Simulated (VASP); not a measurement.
# HgTe (Amm2) in VASP: notebook

HgTe is run at these levels: PBEsol; tasks: single point.

Program: VASP 6.6.1. These are calculated values, not measurements. Logs are shortened: lines on timing, memory, paths and dates and some standing lists are left out, and cuts for length are marked.

## (1) The cell of the first run

The typed cell holds 4 atoms: a = 4.242 Å, b = 4.242 Å, c = 6.009 Å, α = 90.00°, β = 90.00°, γ = 90.01°.

## (2) Single point, PBEsol (mode 7 (91.4 1/cm) frozen in, largest displacement +0.075 Å)

INCAR

```
SYSTEM = HgTe
PREC = Accurate ; ENCUT = 520
EDIFF = 1E-6 ; ISMEAR = 0
SIGMA = 0.15 ; LREAL = .FALSE.
LASPH = .TRUE. ; NELM = 80
ALGO = Normal ; ISIF = 2
LWAVE = .FALSE. ; LCHARG = .FALSE.
GGA = PS ; NBANDS = 26
```

KPOINTS

```
regular mesh
0
G
  12 12 8
  0 0 0
```

POSCAR

```
HgTe
1.0
    2.9995453784     -3.0001352822      0.0000000000
    2.9995453784      3.0001352822      0.0000000000
    0.0000000000      0.0000000000      6.0086701413
Hg Te
2 2
Direct
    0.2577693400      0.7422306600      0.7500000000
    0.7581328702      0.2418671298      0.2500000000
    0.7373672712      0.2626327288      0.7500000000
    0.2376338562      0.7623661438      0.2500000000
```

Potentials or basis: VASP PAW PBE potentials, release 64 (Hg, Te).

The run is started by

```sh
$ cat potpaw_PBE.64/Hg/POTCAR potpaw_PBE.64/Te/POTCAR > POTCAR
$ mpirun -np 1 vasp_std > vasp.out
```

OUTCAR:

```text
SYSTEM = HgTe
   PREC = Accurate
   ENCUT = 520
   EDIFF = 1E-6
   ISMEAR = 0
   LREAL = .FALSE.
   LASPH = .TRUE.
   NELM = 80
   ISIF = 2
   GGA = PS

 ion  position               nearest neighbor table
   1  0.258  0.742  0.750-   3 2.88   3 3.00   3 3.00   4 3.01   4 3.01   3 3.12
   2  0.758  0.242  0.250-   4 2.88   4 3.00   4 3.00   3 3.01   3 3.01   4 3.12
   3  0.737  0.263  0.750-   1 2.88   1 3.00   1 3.00   2 3.01   2 3.01   1 3.12
   4  0.238  0.762  0.250-   2 2.88   2 3.00   2 3.00   1 3.01   1 3.01   2 3.12

  LATTYP: Found a base centered orthorhombic cell.
 ALAT       =     5.9990907568
 B/A-ratio  =     1.0001966644
 C/A-ratio  =     1.0015968061

  Lattice vectors:

 A1 = (   2.9995453784,  -3.0001352822,   0.0000000000)
 A2 = (   2.9995453784,   3.0001352822,   0.0000000000)
 A3 = (   0.0000000000,   0.0000000000,   6.0086701413)

Analysis of symmetry for initial positions (statically):
=====================================================================
 Subroutine PRICEL returns:
 Original cell was already a primitive cell.

 Routine SETGRP: Setting up the symmetry group for a
 base centered orthorhombic supercell.

 Subroutine GETGRP returns: Found  4 space group operations
 (whereof  2 operations were pure point group operations)
 out of a pool of  8 trial point group operations.

The static configuration has the point symmetry C_1h.
 The point group associated with its full space group is C_2v.

Analysis of symmetry for dynamics (positions and initial velocities):
=====================================================================
 Subroutine PRICEL returns:
 Original cell was already a primitive cell.

 Routine SETGRP: Setting up the symmetry group for a
 base centered orthorhombic supercell.

 Subroutine GETGRP returns: Found  4 space group operations
 (whereof  2 operations were pure point group operations)
 out of a pool of  8 trial point group operations.

The dynamic configuration has the point symmetry C_1h.
 The point group associated with its full space group is C_2v.

 Subroutine INISYM returns: Found  4 space group operations
 (whereof  2 operations are pure point group operations),
 and found     1 'primitive' translations

----------------------------------------------------------------------------------------

                                     Primitive cell

  volume of cell :     108.1445

  direct lattice vectors                    reciprocal lattice vectors
     2.999545378 -3.000135282  0.000000000     0.166691927 -0.166659151  0.000000000
     2.999545378  3.000135282  0.000000000     0.166691927  0.166659151  0.000000000
     0.000000000  0.000000000  6.008670141     0.000000000  0.000000000  0.166426177

  length of vectors
     4.242414901  4.242414901  6.008670141     0.235714809  0.235714809  0.166426177

  position of ions in fractional coordinates (direct lattice)
     0.257769340  0.742230660  0.750000000
     0.758132870  0.241867130  0.250000000
     0.737367271  0.262632729  0.750000000
     0.237633856  0.762366144  0.250000000

  ion indices of the primitive-cell ions
   primitive index   ion index
                 1           1
                 2           2
                 3           3
                 4           4

----------------------------------------------------------------------------------------

 KPOINTS: regular mesh

Automatic generation of k-mesh.
 Grid dimensions read from file:
 generate k-points for:   12   12    8

 Generating k-lattice:

  Cartesian coordinates                     Fractional coordinates (reciprocal lattice)
     0.013890994 -0.013888263  0.000000000     0.083333333  0.000000000  0.000000000
     0.013890994  0.013888263  0.000000000     0.000000000  0.083333333  0.000000000
     0.000000000  0.000000000  0.020803272     0.000000000  0.000000000  0.125000000

  Length of vectors
     0.019642901  0.019642901  0.020803272

  Shift w.r.t. Gamma in fractional coordinates (k-lattice)
     0.000000000  0.000000000  0.000000000

 Subroutine IBZKPT returns following result:
 ===========================================

 Found    215 irreducible k-points:

 Following reciprocal coordinates:
            Coordinates               Weight
  0.000000  0.000000  0.000000      1.000000
  0.083333 -0.000000  0.000000      4.000000
  0.166667  0.000000  0.000000      4.000000
  0.250000  0.000000  0.000000      4.000000
  0.333333 -0.000000  0.000000      4.000000
  0.416667  0.000000  0.000000      4.000000
[... 16 lines left out ...]
  0.500000  0.166667  0.000000      4.000000
 -0.416667  0.166667  0.000000      4.000000
 [... further k-points ...]
   k-points           NKPTS =    215   k-points in BZ     NKDIM =    215   number of bands    NBANDS=     26
   number of dos      NEDOS =    301   number of ions     NIONS =      4
   total plane-waves  NPLWV =  49152
   dimension x,y,z NGX =    32 NGY =   32 NGZ =   48
   dimension x,y,z NGXF=    64 NGYF=   64 NGZF=   96
   ions per type =               2   2
   NGX,Y,Z   is equivalent  to a cutoff of  12.54, 12.54, 13.28 a.u.
   NGXF,Y,Z  is equivalent  to a cutoff of  25.08, 25.08, 26.56 a.u.
 SYSTEM =  HgTe
   PREC   = accura    normal or accurate (medium, high low for compatibility)
   ISTART =      0    job   : 0-new  1-cont  2-samecut
   ICHARG =      2    charge: 1-file 2-atom 10-const
   ISPIN  =      1    spin polarized calculation?
   LNONCOLLINEAR =      F non collinear calculations
   LSORBIT =      F    spin-orbit coupling
   LASPH  =      T    aspherical Exc in radial PAW
   ENCUT  =  520.0 eV  38.22 Ry    6.18 a.u.   7.89  7.89 11.17*2*pi/ulx,y,z
   NELM   =     80;   NELMIN=  2; NELMDL= -5     # of ELM steps
   EDIFF  = 0.1E-05   stopping-criterion for ELM
   LREAL  =      F    real-space projection
   EDIFFG = 0.1E-04   stopping-criterion for IOM
   NSW    =      0    number of steps for IOM
   IBRION =     -1    ionic relax: 0-MD 1-quasi-New 2-CG
   NFREE  =      0    steps in history (QN), initial steepest desc. (CG)
   ISIF   =      2    stress and relaxation
   ISYM   =      2    0-nonsym 1-usesym 2-fastsym
   POTIM  = 0.5000    time-step for ionic-motion
   TEBEG  =    0.0;   TEEND  =   0.0 temperature during run
   PSTRESS=    0.0 pullay stress
   NELECT =      36.0000    total number of electrons
   NUPDOWN=      -1.0000    fix difference up-down
   EMIN   =  10.00;   EMAX   =-10.00  energy-range for DOS
   EFERMI =   0.00;   METHOD = LEGACY
   ISMEAR =     0;   SIGMA  =   0.15  broadening in eV -4-tet -1-fermi 0-gaus
   EFERMI_NEDOS =   21; number of points for ismear=-14 and -15
   IALGO  =     38    algorithm
   IMIX   =      4    mixing-type and parameters
     AMIX     =   0.40;   BMIX     =  1.00
     AMIX_MAG =   1.60;   BMIX_MAG =  1.00
  volume/ion in A,a.u.               =      27.04       182.45
  Fermi-wavevector in a.u.,A,eV,Ry     =   1.134595  2.144073 17.514853  1.287305
  Thomas-Fermi vector in A             =   2.271299
   LORBIT       =      0    0 simple, 1 ext, 2 COOP (PROOUT), +10 PAW based schemes
   GGA     = PS    functional components
   LHFCALC =     F    Hartree Fock is set to
   AEXX    =    0.0000 exact exchange contribution
   IVDW    =     0    specifies the selected vdW correction
   LEPSILON=     F    determine dielectric tensor
   LRPA    =     F    only Hartree local field effects (RPA)
 non-spin polarized calculation
 Gauss-broadening in eV      SIGMA  =   0.15
  energy-cutoff  :      520.00
  volume of cell :      108.14
 maximum number of plane-waves:      2950
   NGX = 15   NGY = 15   NGZ = 23

 number of electron      35.9999997 magnetization

 Free energy of the ion-electron system (eV)
  ---------------------------------------------------
  ext. energy  EPLUGINS =         0.00000000
  ---------------------------------------------------
  free energy    TOTEN  =        -8.37825693 eV

  energy without entropy =       -8.35023673  energy(sigma->0) =       -8.36424683

 E-fermi :   4.7679     XC(G=0): -10.2715

 val. band max:        4.7629622085   @ k =   0.1667   0.1667   0.2500
 cond. band min:       4.7935103277   @ k =  -0.2500   0.2500   0.3750
 fundamental gap:      0.0305481192
 Fermi energy:         4.7679454768

 k-point     1 :       0.0000    0.0000    0.0000
  band No.  band energies     occupation
      1      -7.6332      2.00000
      2      -6.4879      2.00000
      3      -2.2028      2.00000
      4      -2.1188      2.00000
      5      -2.0794      2.00000
      6      -2.0366      2.00000
[... 18 lines left out ...]
     25      12.6453      0.00000
     26      12.8673      0.00000

 k-point     2 :       0.0833   -0.0000    0.0000
  band No.  band energies     occupation
      1      -7.5890      2.00000
      2      -6.4654      2.00000
      3      -2.1994      2.00000
      4      -2.1422      2.00000
      5      -2.0916      2.00000
      6      -2.0360      2.00000
[... 18 lines left out ...]
     25      12.2956      0.00000
     26      12.9100      0.00000

 k-point     3 :       0.1667    0.0000    0.0000
  band No.  band energies     occupation
      1      -7.4596      2.00000
      2      -6.4058      2.00000
      3      -2.2082      2.00000
      4      -2.2044      2.00000
      5      -2.1316      2.00000
      6      -2.1084      2.00000
[... 18 lines left out ...]
     25      12.4225      0.00000
     26      13.0027      0.00000

 k-point     4 :       0.2500    0.0000    0.0000
  band No.  band energies     occupation
      1      -7.2557      2.00000
      2      -6.3338      2.00000
      3      -2.2951      2.00000
      4      -2.2709      2.00000
      5      -2.2059      2.00000
      6      -2.1714      2.00000
[... 18 lines left out ...]
     25      12.0130      0.00000
     26      12.6207      0.00000
[... 496 lines left out ...]
      1      -6.6819      2.00000
      2      -6.3520      2.00000
      3      -2.3964      2.00000
      4      -2.3574      2.00000
      5      -2.2309      2.00000
      6      -2.1835      2.00000
[... 18 lines left out ...]
     25      11.6066      0.00000
     26      12.2163      0.00000

 k-point    23 :       0.5000    0.1667    0.0000
  band No.  band energies     occupation
      1      -6.4836      2.00000
      2      -6.4821      2.00000
      3      -2.3470      2.00000
      4      -2.3371      2.00000
      5      -2.2771      2.00000
      6      -2.2749      2.00000
[... 18 lines left out ...]
     25      11.9655      0.00000
     26      11.9907      0.00000

 k-point    24 :      -0.4167    0.1667    0.0000
  band No.  band energies     occupation
      1      -6.6797      2.00000
      2      -6.3514      2.00000
      3      -2.4263      2.00000
      4      -2.3921      2.00000
      5      -2.2032      2.00000
      6      -2.1732      2.00000
[... 18 lines left out ...]
     25      11.6105      0.00000
     26      12.1728      0.00000

 [... further k-points ...]

------------------------ aborting loop because EDIFF is reached ----------------------------------------

  FORCE on cell =-STRESS in cart. coord.  units (eV):
  Direction    XX          YY          ZZ          XY          YZ          ZX
  --------------------------------------------------------------------------------------
  -------------------------------------------------------------------------------------
  Total        0.1844425      0.9158355      0.1210050      0.0000000      0.0000000      0.0000000
  in kB        2.7325424     13.5682366      1.7927072      0.0000000      0.0000000      0.0000000
  external PRESSURE =       6.0311621 kB  Pullay stress =       0.0000000 kB

 VOLUME and BASIS-vectors are now :
 -----------------------------------------------------------------------------
  energy-cutoff  :      520.00
  volume of cell :      108.14
      direct lattice vectors                 reciprocal lattice vectors
     2.999545378 -3.000135282  0.000000000     0.166691927 -0.166659151  0.000000000
     2.999545378  3.000135282  0.000000000     0.166691927  0.166659151  0.000000000
     0.000000000  0.000000000  6.008670141     0.000000000  0.000000000  0.166426177

 POSITION                                       TOTAL-FORCE (eV/Angst)
 -----------------------------------------------------------------------------------
      2.99955      1.45345      4.50650         0.000000      0.320193      0.000000
      2.99955     -1.54887      1.50217         0.000000      0.321602      0.000000
      2.99955     -1.42427      4.50650         0.000000     -0.320969      0.000000
      2.99955      1.57427      1.50217         0.000000     -0.320826      0.000000
 -----------------------------------------------------------------------------------
    total drift:                               -0.000000     -0.000115     -0.000000

  FREE ENERGIE OF THE ION-ELECTRON SYSTEM (eV)
  ---------------------------------------------------
  free  energy   TOTEN  =        -8.3782569293 eV

  energy  without entropy=       -8.3502367255  energy(sigma->0) =       -8.36424683
```

It took 9.1 min on 1 thread of Intel Xeon 8259CL, shared host; peak memory 0.61 GiB.

What came out:

```
Free energy            : -8.3783 eV
Pressure               : 0.6 GPa
Largest force          : 0.322 eV/Å
Band gap on the k mesh : zero (band 18 reaches 5.10 eV, above the bottom of band 19 at 2.35 eV)
```

Forces on the atoms (eV/Å):
```
Hg   0.000  0.320  0.000
Hg   0.000  0.322  0.000
Te   0.000 -0.321  0.000
Te   0.000 -0.321  0.000
```

Caveat: the cell differs from its parent crystal (mode 7 (91.4 1/cm) frozen in, largest displacement +0.075 Å); the PAW data sets were made with another functional, which shifts forces and pressure a little; spin-orbit coupling is left out, which moves the levels of the heavy elements.

[end of part 1 of 2]
